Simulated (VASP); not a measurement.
## Be2ZnTe3: single point with PBE

Be2ZnTe3:

```
Be Zn Te
1.0
     4.10987    0.00000    0.00000
    -2.05494    3.55925    0.00000
     0.00000    0.00000   20.42359
Be Zn Te
4 2 6
Cartesian
  2.0549 1.1864 3.4779
  2.0549 1.1864 16.9492
  0.0000 2.3728 6.7374
  0.0000 2.3728 13.6897
  2.0549 1.1864 10.2525
  0.0000 2.3728 0.0407
  2.0549 1.1864 5.9462
  2.0549 1.1864 12.9035
  2.0549 1.1864 19.4004
  0.0000 2.3728 2.6917
  0.0000 2.3728 9.1886
  0.0000 2.3728 16.1580
```

```json
{"Program": "VASP 6.6.1", "Task": "single point", "Functional": "PBE", "Potentials or basis": "VASP PAW PBE potentials, release 64 (Be, Zn, Te)", "Cutoff": "520 eV", "k mesh": "12 × 12 × 2", "Occupations": "gaussian, width 0.02 eV", "Spin": "no spin polarisation", "Dipole correction": "no", "Further INCAR settings": "ALGO = Normal; EDIFF = 1e-06; NBANDS = 46"}
```

The pressure is 0.1 GPa and the band gap on the k mesh is 1.66 eV (least direct gap 2.09 eV).

Forces in eV/Å, atoms in the order of the input:
```
Be   0.000  0.000 -0.002
Be   0.000  0.000 -0.001
Be   0.000  0.000 -0.001
Be   0.000  0.000 -0.002
Zn   0.000  0.000  0.003
Zn   0.000  0.000  0.003
Te   0.000  0.000 -0.001
Te   0.000  0.000 -0.001
Te   0.000  0.000  0.002
Te   0.000  0.000 -0.001
Te   0.000  0.000  0.002
Te   0.000  0.000 -0.001
```

Levels at points of the mesh, in eV from the valence-band top:
| k point | band 32 | band 33 | band 34 | band 35 | band 36 | band 37 |
| --- | --- | --- | --- | --- | --- | --- |
| (0.00, 0.00, 0.00) | -0.13 | 0.00 | 0.00 | 2.09 | 2.18 | 2.27 |
| (0.50, 0.00, 0.00) | -1.76 | -1.33 | -1.10 | 1.66 | 1.98 | 2.07 |
| (0.00, 0.00, 0.50) | -0.06 | -0.06 | -0.06 | 2.12 | 2.12 | 2.69 |
| (0.50, 0.00, 0.50) | -2.06 | -1.20 | -1.20 | 1.92 | 1.92 | 2.12 |

Run time: 13 min on 1 thread of Intel(R) Xeon(R) Processor (Emerald Rapids), with other jobs on the host, peak memory 0.71 GiB.

Caveat: spin-orbit coupling is left out, which moves the levels of the heavy elements. A k mesh can miss the band edges.
